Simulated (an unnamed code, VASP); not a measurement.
## AlN in VASP and in the unnamed code

```xyz
8
Lattice="-1.6378 2.8368 0.0000 0.0000 0.0000 4.1006 4.9135 2.8368 0.0000" Properties=species:S:1:pos:R:3 pbc="T T T"
Al   -0.3720    2.0152    3.0755
Al    1.6378    4.7280    3.0755
Al    1.6378    0.9456    1.0252
Al    3.2757    3.7824    1.0252
N     0.0000    1.8912    1.0252
N     1.6378    4.7280    1.0252
N     1.6378    0.9456    3.0755
N     3.2757    3.7824    3.0755
```

Alike in both runs: task single point; functional LDA; k mesh 8 × 6 × 4; occupations gaussian, width 0.05 eV; no spin polarisation.

|  | VASP | unnamed code |
| --- | --- | --- |
| version | VASP 6.6.1 | unnamed code |
| potentials or method | VASP PAW LDA potentials, release 64 (Al, N), cutoff 520 eV | scalar-relativistic, plane waves, PAW |
| valence electrons in the cell | 32 | 32 |

```tsv
	VASP	unnamed code	unnamed code less VASP
gap on the k mesh at the Fermi level (eV)	2.95	2.95	-0.002
least direct gap on the mesh (eV)	2.95	2.95	-0.002
pressure (GPa)	5.9	5.1	-0.78
traceless stress, the component that is largest in VASP (GPa)	9.76	9.43	-0.328
rms of the force components (eV/Å)	1.825	1.798	-0.0266
```

LDA's correlation is that of Perdew and Zunger in VASP and of Perdew and Wang (1992) in the unnamed code. Atom by atom the forces differ by 0.031 eV/Å (rms over components).

How long it took:

|  | VASP | unnamed code |
| --- | --- | --- |
| wall time | not given | 10 s |
| run on | 1 core | 2 threads |
| processor | AMD EPYC 9R45 (Zen 5) | Arm Neoverse N1 |
| launch command | `mpirun -np 1 vasp_std > vasp.out` | `dft run input.yaml --threads 2 --pin off --max-ram 4096MiB --backend cpu --events-out ev --progress --plain --runs-dir out` |

Each time is that of a single run on a shared host, so it is rough. A run may also have computed things that aren't shown. The unnamed code was a development build.
